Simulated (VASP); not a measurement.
WC:

```
W C
1.0
     0.00000    2.19268    2.19268
     2.19268    0.00000    2.19268
     2.19268    2.19268    0.00000
W C
1 1
Cartesian
  0.0000 0.0000 0.0000
  2.1927 2.1927 2.1927
```

Base run:

- Program: VASP 6.6.1
- Functional: PBEsol
- Potentials or basis: VASP PAW PBE potentials, release 64 (W_sv, C)
- Cutoff: 600 eV
- k mesh: 12 × 12 × 12
- Occupations: methfessel-paxton, width 0.15 eV
- Spin: no spin polarisation

Its results: band gap on the k mesh zero (bands 9 and 10 overlap by 3.17 eV); pressure -9.4 GPa.

Task: The run is repeated on the same cell with these changes: functional from PBEsol to LDA; potentials or basis from VASP PAW PBE potentials, release 64 (W_sv, C) to VASP PAW LDA potentials, release 64 (W_sv, C). What comes out?

Result: Band gap on the k mesh zero (bands 9 and 10 overlap by 3.14 eV); pressure -14.2 GPa.

Caveats: the cell stands under tension; spin-orbit coupling is left out, which moves the levels of the heavy elements; the PAW data sets were made with another functional, which shifts forces and pressure a little (at least some runs).

Wall time of the runs with 2 atoms in the input: LDA single point, 27 s on one MPI rank of Intel Xeon (Emerald Rapids); PBEsol single point, 44 s on one MPI rank of AMD EPYC (Zen 3). Launch command: `mpirun -np 1 vasp_std > vasp.out`. The times give a sense of scale, and aren't a controlled comparison. The hosts were shared, so the times are rough.
